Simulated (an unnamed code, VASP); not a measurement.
## Li2Se in VASP and in the unnamed code

Contents of INCAR:

```
PREC = Accurate
ENCUT = 750
EDIFF = 1E-6
ISMEAR = -1
SIGMA = 0.02
LREAL = False
LASPH = True
NELM = 120
ALGO = Normal
ISIF = 2
LWAVE = False
LCHARG = True
GGA = PE
LELF = True
LVHAR = True
NBANDS = 13
GGA_COMPAT = False
```

Contents of KPOINTS:

```
Automatic mesh
0
Gamma
  8 8 8
```

POSCAR

```
Li2Se
1.0
    0.0000000000      2.8438450045      2.8438450045
    2.8438450045      0.0000000000      2.8438450045
    2.8438450045      2.8438450045      0.0000000000
Se Li
1 2
Direct
    0.0000000000      0.0000000000      0.0000000000
    0.2500000000      0.2500000000      0.2500000000
    0.7500000000      0.7500000000      0.7500000000
```

Input for the unnamed code:

```yaml
crystal:
  lattice:
    - [0.0, 2.8438450045, 2.8438450045]
    - [2.8438450045, 0.0, 2.8438450045]
    - [2.8438450045, 2.8438450045, 0.0]
  atoms:
    - { symbol: Se, position: [0.0, 0.0, 0.0] }
    - { symbol: Li, position: [0.25, 0.25, 0.25] }
    - { symbol: Li, position: [0.75, 0.75, 0.75] }
kpoints:
  mp_grid: { grid: [8, 8, 8] }
  band_path:
    path:
      - [0.0, 0.0, 0.0]
      - [0.5, 0.0, 0.5]
      - [0.625, 0.25, 0.625]
      - [0.375, 0.375, 0.75]
      - [0.5, 0.5, 0.5]
      - [0.5, 0.25, 0.75]
      - [0.0, 0.5, 0.5]
    npoints: 1
hamiltonian:
  xc: pbe
scf:
  occupations: { method: fermi_dirac, width: 0.02 }
  n_extra_bands: 4
output:
  forces: true
  stress: true
  eigenvalues: true
```

Change from the starting cell: hydrostatic strain -5.0%.

Alike in both runs: task single point; functional PBE; k mesh 8 × 8 × 8; occupations fermi-dirac, width 0.02 eV; no spin polarisation.

|  | VASP | unnamed code |
| --- | --- | --- |
| version | VASP 6.6.1 | unnamed code |
| potentials or method | VASP PAW PBE potentials, release 64 (Se, Li_sv) | plane waves, PAW |
| plane-wave cutoff (eV) | 750 | 420 |
| valence electrons in the cell | 12 | 22 |

```csv
,VASP,unnamed code,unnamed code less VASP
gap on the k mesh at the Fermi level (eV),2.80,2.81,+0.009
pressure (GPa),7.5,7.6,+0.05
```

VASP's potentials hold 12 valence electrons a cell and the unnamed code's 22, so a difference there can come from the potentials and not from the codes.

How long it took:

|  | VASP | unnamed code |
| --- | --- | --- |
| wall time | not given | 1.1 s |
| run on | 1 core | 2 threads |
| processor | Intel Xeon Platinum 8375C (Ice Lake) | Arm Neoverse V1 |
| launch command | `mpirun -np 1 vasp_std > vasp.out` | `dft run input.yaml --threads 2 --pin off --max-ram 2211MiB --backend cpu --events-out ev --progress --plain --runs-dir out` |

Each time is that of a single run on a host shared with other jobs, which can slow it. A run may also have computed things that aren't shown. The unnamed code was a development build. These times show the scale of the cost.
